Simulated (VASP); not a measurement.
# Au in VASP: notebook

Runs on Au. Level: PBE. Tasks: single point.

All numbers are computed with VASP 6.6.1; they aren't measurements. Logs are shortened: lines on timing, memory, paths and dates and some standing lists are left out, and cuts for length are marked.

## (1) The cell of the first run

The typed cell holds 2 atoms: a = 2.895 Å, b = 2.778 Å, c = 5.103 Å, α = 89.10°, β = 89.83°, γ = 120.38°.

## (2) Single point, PBE (atoms moved at random and the cell strained at random)

File INCAR:

```
PREC = Accurate ; ENCUT = 520
EDIFF = 1E-6 ; ISMEAR = 0
SIGMA = 0.15 ; LREAL = False
LASPH = True ; NELM = 80
ALGO = Fast ; ISIF = 2
LWAVE = False ; LCHARG = True
GGA = PE ; LELF = True
LVHAR = True ; NBANDS = 18
```

File KPOINTS:

```
regular mesh
0
Gamma
  12 12 8
```

File POSCAR:

```
Au
1.0
    2.8949107597      0.0250178718      0.0043161898
   -1.4257892673      2.3843463248      0.0229959646
    0.0072357138      0.0486920766      5.1025420417
Au
2
Direct
    0.3343565764      0.6683547215      0.7494046135
    0.6656434236      0.3316452785      0.2505953865
```

Potentials or basis: VASP PAW PBE potentials, release 64 (Au).

Run with:

```bash
$ cat potpaw_PBE.64/Au/POTCAR > POTCAR
$ mpirun -np 1 vasp_std > vasp.out
```

OUTCAR:

```text
PREC = Accurate
   ENCUT = 520
   EDIFF = 1E-6
   ISMEAR = 0
   LREAL = False
   LASPH = True
   NELM = 80
   ISIF = 2
   GGA = PE

 ion  position               nearest neighbor table
   1  0.334  0.668  0.749-   2 2.97   2 3.03   2 3.04   2 3.04   2 3.04   2 3.06
   2  0.666  0.332  0.251-   1 2.97   1 3.03   1 3.04   1 3.04   1 3.04   1 3.06

  LATTYP: Found a triclinic cell.
 ALAT       =     2.8220736605
 B/A-ratio  =     1.0258492251
 C/A-ratio  =     1.8081666560
 COS(alpha) =     0.0029912324
 COS(beta)  =     0.0185625497
 COS(gamma) =     0.5279545718

  Lattice vectors:

 A1 = (  -1.4691214924,  -2.4093641966,  -0.0273121544)
 A2 = (  -2.8949107597,  -0.0250178718,  -0.0043161898)
 A3 = (  -0.0072357138,  -0.0486920766,  -5.1025420417)

Analysis of symmetry for initial positions (statically):
=====================================================================
 Subroutine PRICEL returns:
 Original cell was already a primitive cell.

 Routine SETGRP: Setting up the symmetry group for a
 triclinic supercell.

 Subroutine GETGRP returns: Found  2 space group operations
 (whereof  2 operations were pure point group operations)
 out of a pool of  2 trial point group operations.

The static configuration has the point symmetry S_2 .

Analysis of symmetry for dynamics (positions and initial velocities):
=====================================================================
 Subroutine PRICEL returns:
 Original cell was already a primitive cell.

 Routine SETGRP: Setting up the symmetry group for a
 triclinic supercell.

 Subroutine GETGRP returns: Found  2 space group operations
 (whereof  2 operations were pure point group operations)
 out of a pool of  2 trial point group operations.

The dynamic configuration has the point symmetry S_2 .

 Subroutine INISYM returns: Found  2 space group operations
 (whereof  2 operations are pure point group operations),
 and found     1 'primitive' translations

----------------------------------------------------------------------------------------

                                     Primitive cell

  volume of cell :      35.3985

  direct lattice vectors                    reciprocal lattice vectors
     2.894910760  0.025017872  0.004316190     0.343661284  0.205525881 -0.002448606
    -1.425789267  2.384346325  0.022995965    -0.003600278  0.417287626 -0.003976949
     0.007235714  0.048692077  5.102542042    -0.000274474 -0.002054470  0.196000741

  length of vectors
     2.895022078  2.778220878  5.102779494     0.400437213  0.417322106  0.196011701

  position of ions in fractional coordinates (direct lattice)
     0.334356576  0.668354722  0.749404613
     0.665643424  0.331645278  0.250595387

  ion indices of the primitive-cell ions
   primitive index   ion index
                 1           1
                 2           2

----------------------------------------------------------------------------------------

 KPOINTS: regular mesh

Automatic generation of k-mesh.
 Grid dimensions read from file:
 generate k-points for:   12   12    8

 Generating k-lattice:

  Cartesian coordinates                     Fractional coordinates (reciprocal lattice)
     0.028638440  0.017127157 -0.000204051     0.083333333  0.000000000  0.000000000
    -0.000300023  0.034773969 -0.000331412     0.000000000  0.083333333  0.000000000
    -0.000034309 -0.000256809  0.024500093    -0.000000000  0.000000000  0.125000000

  Length of vectors
     0.033369768  0.034776842  0.024501463

  Shift w.r.t. Gamma in fractional coordinates (k-lattice)
     0.000000000  0.000000000  0.000000000

 Subroutine IBZKPT returns following result:
 ===========================================

 Found    580 irreducible k-points:

 Following reciprocal coordinates:
            Coordinates               Weight
  0.000000  0.000000  0.000000      1.000000
  0.083333 -0.000000  0.000000      2.000000
  0.166667 -0.000000  0.000000      2.000000
  0.250000  0.000000  0.000000      2.000000
  0.333333  0.000000  0.000000      2.000000
  0.416667 -0.000000  0.000000      2.000000
[... 16 lines left out ...]
  0.250000  0.166667  0.000000      2.000000
  0.333333  0.166667  0.000000      2.000000
 [... further k-points ...]
   k-points           NKPTS =    580   k-points in BZ     NKDIM =    580   number of bands    NBANDS=     18
   number of dos      NEDOS =    301   number of ions     NIONS =      2
   total plane-waves  NPLWV =  23040
   dimension x,y,z NGX =    24 NGY =   24 NGZ =   40
   dimension x,y,z NGXF=    48 NGYF=   48 NGZF=   80
   ions per type =               2
   NGX,Y,Z   is equivalent  to a cutoff of  13.78, 14.36, 13.03 a.u.
   NGXF,Y,Z  is equivalent  to a cutoff of  27.56, 28.72, 26.06 a.u.
 SYSTEM =  unknown system
   PREC   = accura    normal or accurate (medium, high low for compatibility)
   ISTART =      0    job   : 0-new  1-cont  2-samecut
   ICHARG =      2    charge: 1-file 2-atom 10-const
   ISPIN  =      1    spin polarized calculation?
   LNONCOLLINEAR =      F non collinear calculations
   LSORBIT =      F    spin-orbit coupling
   LASPH  =      T    aspherical Exc in radial PAW
   ENCUT  =  520.0 eV  38.22 Ry    6.18 a.u.   5.38  5.17  9.49*2*pi/ulx,y,z
   NELM   =     80;   NELMIN=  2; NELMDL= -5     # of ELM steps
   EDIFF  = 0.1E-05   stopping-criterion for ELM
   LREAL  =      F    real-space projection
   EDIFFG = 0.1E-04   stopping-criterion for IOM
   NSW    =      0    number of steps for IOM
   IBRION =     -1    ionic relax: 0-MD 1-quasi-New 2-CG
   NFREE  =      0    steps in history (QN), initial steepest desc. (CG)
   ISIF   =      2    stress and relaxation
   ISYM   =      2    0-nonsym 1-usesym 2-fastsym
   POTIM  = 0.5000    time-step for ionic-motion
   TEBEG  =    0.0;   TEEND  =   0.0 temperature during run
   PSTRESS=    0.0 pullay stress
   NELECT =      22.0000    total number of electrons
   NUPDOWN=      -1.0000    fix difference up-down
   EMIN   =  10.00;   EMAX   =-10.00  energy-range for DOS
   EFERMI =   0.00;   METHOD = LEGACY
   ISMEAR =     0;   SIGMA  =   0.15  broadening in eV -4-tet -1-fermi 0-gaus
   EFERMI_NEDOS =   21; number of points for ismear=-14 and -15
   IALGO  =     68    algorithm
   IMIX   =      4    mixing-type and parameters
     AMIX     =   0.40;   BMIX     =  1.00
     AMIX_MAG =   1.60;   BMIX_MAG =  1.00
  volume/ion in A,a.u.               =      17.70       119.44
  Fermi-wavevector in a.u.,A,eV,Ry     =   1.397078  2.640094 26.556212  1.951827
  Thomas-Fermi vector in A             =   2.520369
   LORBIT       =      0    0 simple, 1 ext, 2 COOP (PROOUT), +10 PAW based schemes
   GGA     = PE    functional components
   LHFCALC =     F    Hartree Fock is set to
   AEXX    =    0.0000 exact exchange contribution
   IVDW    =     0    specifies the selected vdW correction
   LEPSILON=     F    determine dielectric tensor
   LRPA    =     F    only Hartree local field effects (RPA)
 non-spin polarized calculation
 RMM-DIIS sequential band-by-band and
 Gauss-broadening in eV      SIGMA  =   0.15
  energy-cutoff  :      520.00
  volume of cell :       35.40
 maximum number of plane-waves:       967
 NGX is ok and might be reduce to    24

 number of electron      22.0000001 magnetization

 Free energy of the ion-electron system (eV)
  ---------------------------------------------------
  ext. energy  EPLUGINS =         0.00000000
  ---------------------------------------------------
  free energy    TOTEN  =        -6.37580319 eV

  energy without entropy =       -6.36703762  energy(sigma->0) =       -6.37142041

 E-fermi :   8.9481     XC(G=0): -12.4803

 val. band max:        8.9441640309   @ k =   0.0833  -0.3333   0.2500
 cond. band min:       8.9496664969   @ k =  -0.0833  -0.3333   0.3750
 fundamental gap:      0.0055024660
 Fermi energy:         8.9480559902

 k-point     1 :       0.0000    0.0000    0.0000
  band No.  band energies     occupation
      1      -0.6255      2.00000
      2       1.5112      2.00000
      3       3.7991      2.00000
      4       4.0679      2.00000
      5       4.2963      2.00000
      6       4.7338      2.00000
[... 10 lines left out ...]
     17      27.6488      0.00000
     18      28.7038      0.00000

 k-point     2 :       0.0833   -0.0000    0.0000
  band No.  band energies     occupation
      1      -0.4078      2.00000
      2       1.6973      2.00000
      3       3.7857      2.00000
      4       4.0889      2.00000
      5       4.2817      2.00000
      6       4.8480      2.00000
[... 10 lines left out ...]
     17      26.9698      0.00000
     18      27.5365      0.00000

 k-point     3 :       0.1667   -0.0000    0.0000
  band No.  band energies     occupation
      1       0.2066      2.00000
      2       2.1512      2.00000
      3       3.7218      2.00000
      4       4.0074      2.00000
      5       4.4965      2.00000
      6       4.6768      2.00000
[... 10 lines left out ...]
     17      25.8402      0.00000
     18      26.0004      0.00000

 k-point     4 :       0.2500    0.0000    0.0000
  band No.  band energies     occupation
      1       1.0608      2.00000
      2       2.4447      2.00000
      3       3.8541      2.00000
      4       3.8850      2.00000
      5       3.9861      2.00000
      6       5.0266      2.00000
[... 375 lines left out ...]
      4       3.6826      2.00000
      5       4.0866      2.00000
      6       4.5821      2.00000
[... 10 lines left out ...]
     17      24.7797      0.00000
     18      25.3429      0.00000

 k-point    23 :       0.2500    0.1667    0.0000
  band No.  band energies     occupation
      1       2.5344      2.00000
      2       2.9868      2.00000
      3       3.2871      2.00000
      4       3.7781      2.00000
      5       4.2829      2.00000
      6       4.3687      2.00000
[... 10 lines left out ...]
     17      22.3297      0.00000
     18      24.2067      0.00000

 k-point    24 :       0.3333    0.1667    0.0000
  band No.  band energies     occupation
      1       2.7770      2.00000
      2       2.7941      2.00000
      3       3.0481      2.00000
      4       4.3015      2.00000
      5       4.3712      2.00000
      6       4.6339      2.00000
[... 10 lines left out ...]
     17      20.7544      0.00000
     18      23.5649      0.00000

 [... further k-points ...]

------------------------ aborting loop because EDIFF is reached ----------------------------------------

  FORCE on cell =-STRESS in cart. coord.  units (eV):
  Direction    XX          YY          ZZ          XY          YZ          ZX
  --------------------------------------------------------------------------------------
  -------------------------------------------------------------------------------------
  Total        1.2624736      1.3963586     -0.0446695     -0.2727217      0.0381037      0.0109330
  in kB       57.1409625     63.2007435     -2.0217903    -12.3436877      1.7246166      0.4948397
  external PRESSURE =      39.4399719 kB  Pullay stress =       0.0000000 kB

 VOLUME and BASIS-vectors are now :
 -----------------------------------------------------------------------------
  energy-cutoff  :      520.00
  volume of cell :       35.40
      direct lattice vectors                 reciprocal lattice vectors
     2.894910760  0.025017872  0.004316190     0.343661284  0.205525881 -0.002448606
    -1.425789267  2.384346325  0.022995965    -0.003600278  0.417287626 -0.003976949
     0.007235714  0.048692077  5.102542042    -0.000274474 -0.002054470  0.196000741

 POSITION                                       TOTAL-FORCE (eV/Angst)
 -----------------------------------------------------------------------------------
      0.02042      1.63844      3.84068         0.002347      0.000966      0.042449
      1.45594      0.81961      1.28917        -0.002347     -0.000966     -0.042449
 -----------------------------------------------------------------------------------
    total drift:                                0.000000     -0.000000     -0.000000

  FREE ENERGIE OF THE ION-ELECTRON SYSTEM (eV)
  ---------------------------------------------------
  free  energy   TOTEN  =        -6.3758031911 eV

  energy  without entropy=       -6.3670376235  energy(sigma->0) =       -6.37142041
```

Wall time 2.8 min (1 thread of Intel Xeon Platinum 8488C (Sapphire Rapids), shared host); peak memory 0.39 GiB.

Results:

| Quantity | Value |
| --- | --- |
| Free energy | -6.3758 eV |
| Pressure | 3.9 GPa |
| Largest force | 0.043 eV/Å |
| Band gap on the k mesh | zero (bands 11 and 12 overlap by 6.49 eV) |

Forces on the atoms (eV/Å):
```
Au   0.002  0.001  0.042
Au  -0.002 -0.001 -0.042
```

Stress tensor (GPa, compression positive):
```
 5.71 -1.23  0.05
-1.23  6.32  0.17
 0.05  0.17 -0.20
```

Caveat: the cell differs from its parent crystal (atoms moved at random and the cell strained at random); the stress differs along the axes, from -0 to 6 GPa; spin-orbit coupling is left out, which moves the levels of the heavy elements.

## (3) Single point, PBE

This run uses another cell than the first one, of 18.03 Å³/atom.

File INCAR:

```
SYSTEM = Au
PREC = Accurate ; ENCUT = 520
EDIFF = 1E-6 ; ISMEAR = 0
SIGMA = 0.15 ; LREAL = .FALSE.
LASPH = .TRUE. ; NELM = 60
ALGO = Fast ; ISIF = 2
LWAVE = .FALSE. ; LCHARG = .FALSE.
GGA = PE ; NBANDS = 18
```

File KPOINTS:

```
Automatic mesh
0
G
  12 12 8
  0 0 0
```

File POSCAR:

```
Au
1.0
    2.9718401906      0.0713417736     -0.0003915842
   -1.4262471954      2.4676141297      0.0001253554
    0.0007055605     -0.0000300487      4.8508771114
Au
2
Direct
    0.3211437476      0.6605644451      0.7500017859
    0.6788562524      0.3394355549      0.2499982141
```

Potentials or basis: VASP PAW PBE potentials, release 64 (Au).

Run with:

```bash
$ cat potpaw_PBE.64/Au/POTCAR > POTCAR
$ mpirun -np 1 vasp_std > vasp.out
```

OUTCAR:

```text
SYSTEM = Au
   PREC = Accurate
   ENCUT = 520
   EDIFF = 1E-6
   ISMEAR = 0
   LREAL = .FALSE.
   LASPH = .TRUE.
   NELM = 60
   ISIF = 2
   GGA = PE

 ion  position               nearest neighbor table
   1  0.321  0.661  0.750-   2 2.95   2 2.95   2 2.96   2 2.96   2 2.96   2 2.96
   2  0.679  0.339  0.250-   1 2.95   1 2.95   1 2.96   1 2.96   1 2.96   1 2.96

  LATTYP: Found a base centered monoclinic cell.
 ALAT       =    20.0927265853
 B/A-ratio  =     0.1418493620
 C/A-ratio  =     0.2414245345
 COS(beta)  =    -0.9656989802

  Lattice vectors:

 A1 = (   2.9704290696,   0.0714018710,  -9.7021458070)
 A2 = (   1.5441818742,   2.5390160007,  -9.7020204516)
 A3 = (   0.0007055605,  -0.0000300487,   4.8508771114)

Analysis of symmetry for initial positions (statically):
=====================================================================
 Subroutine PRICEL returns:
 Original cell was already a primitive cell.

 Routine SETGRP: Setting up the symmetry group for a
 base centered monoclinic supercell.

 Subroutine GETGRP returns: Found  2 space group operations
 (whereof  2 operations were pure point group operations)
 out of a pool of  4 trial point group operations.
[... 164 lines left out ...]

 E-fermi :   8.5804     XC(G=0): -12.3782

 val. band max:        8.5630443508   @ k =  -0.0000  -0.2500   0.2500
 cond. band min:       8.5926532705   @ k =   0.5000  -0.1667   0.3750
 fundamental gap:      0.0296089197
 Fermi energy:         8.5804131911

 k-point     1 :       0.0000    0.0000    0.0000
  band No.  band energies     occupation
      1      -0.7138      2.00000
      2       1.6972      2.00000
      3       3.9122      2.00000
      4       3.9755      2.00000
      5       4.3778      2.00000
      6       4.6122      2.00000
[... 481 lines left out ...]
      5       4.1425      2.00000
      6       4.4928      2.00000
[... 10 lines left out ...]
     17      20.4481      0.00000
     18      23.2963      0.00000

 [... further k-points ...]

------------------------ aborting loop because EDIFF is reached ----------------------------------------

  FORCE on cell =-STRESS in cart. coord.  units (eV):
  Direction    XX          YY          ZZ          XY          YZ          ZX
  --------------------------------------------------------------------------------------
  -------------------------------------------------------------------------------------
  Total       -0.0468204     -0.0342545     -0.0492178     -0.0101285      0.0001809     -0.0000767
  in kB       -2.0798787     -1.5216726     -2.1863806     -0.4499336      0.0080342     -0.0034074
  external PRESSURE =      -1.9293106 kB  Pullay stress =       0.0000000 kB

 VOLUME and BASIS-vectors are now :
 -----------------------------------------------------------------------------
  energy-cutoff  :      520.00
  volume of cell :       36.07
      direct lattice vectors                 reciprocal lattice vectors
     2.971840191  0.071341774 -0.000391584     0.331886880  0.191826077 -0.000047085
    -1.426247195  2.467614130  0.000125355    -0.009595259  0.399703817  0.000003872
     0.000705560 -0.000030049  4.850877111     0.000027039  0.000005156  0.206148282

 POSITION                                       TOTAL-FORCE (eV/Angst)
 -----------------------------------------------------------------------------------
      0.01279      1.65291      3.63812         0.000204      0.000038     -0.000113
      1.53351      0.88602      1.21249        -0.000204     -0.000038      0.000113
 -----------------------------------------------------------------------------------
    total drift:                                0.000000     -0.000000     -0.000000

  FREE ENERGIE OF THE ION-ELECTRON SYSTEM (eV)
  ---------------------------------------------------
  free  energy   TOTEN  =        -6.4218540238 eV

  energy  without entropy=       -6.4158439400  energy(sigma->0) =       -6.41884898
```

OSZICAR:

```text
N       E                     dE             d eps       ncg     rms          rms(c)
DAV:   1     0.122493128416E+03    0.12249E+03   -0.11674E+04 20904   0.118E+03
DAV:   2    -0.483050962466E+01   -0.12732E+03   -0.12134E+03 22130   0.258E+02
DAV:   3    -0.693806104605E+01   -0.21076E+01   -0.20956E+01 24308   0.334E+01
DAV:   4    -0.694728651052E+01   -0.92255E-02   -0.92243E-02 23066   0.233E+00
DAV:   5    -0.694737189598E+01   -0.85385E-04   -0.85385E-04 23116   0.240E-01    0.111E+01
RMM:   6    -0.645380847524E+01    0.49356E+00   -0.90187E-01 20885   0.710E+00    0.726E+00
RMM:   7    -0.642554499368E+01    0.28263E-01   -0.11029E-01 21445   0.268E+00    0.334E+00
RMM:   8    -0.642194258985E+01    0.36024E-02   -0.12095E-02 21634   0.807E-01    0.463E-01
RMM:   9    -0.642184367467E+01    0.98915E-04   -0.86727E-04 22964   0.225E-01    0.155E-01
RMM:  10    -0.642185321897E+01   -0.95443E-05   -0.12268E-04 22913   0.747E-02    0.103E-01
RMM:  11    -0.642185399558E+01   -0.77661E-06   -0.25739E-05 22797   0.332E-02    0.135E-02
RMM:  12    -0.642185402377E+01   -0.28192E-07   -0.29537E-06 18063   0.111E-02
   1 F= -.64218540E+01 E0= -.64188490E+01  d E =-.601008E-02
```

Run time: 2.5 min. Hardware: 1 thread of Intel Xeon Platinum 8488C (Sapphire Rapids), shared host; peak memory 0.4 GiB.

Results:

| Item | Value |
| --- | --- |
| Free energy | -6.4219 eV |
| Pressure | -0.2 GPa |
| Band gap on the k mesh | zero (bands 11 and 12 overlap by 6.31 eV) |

Caveat: spin-orbit coupling is left out, which moves the levels of the heavy elements.

The gap in the log of VASP goes by the Fermi energy; the results here count the filled bands.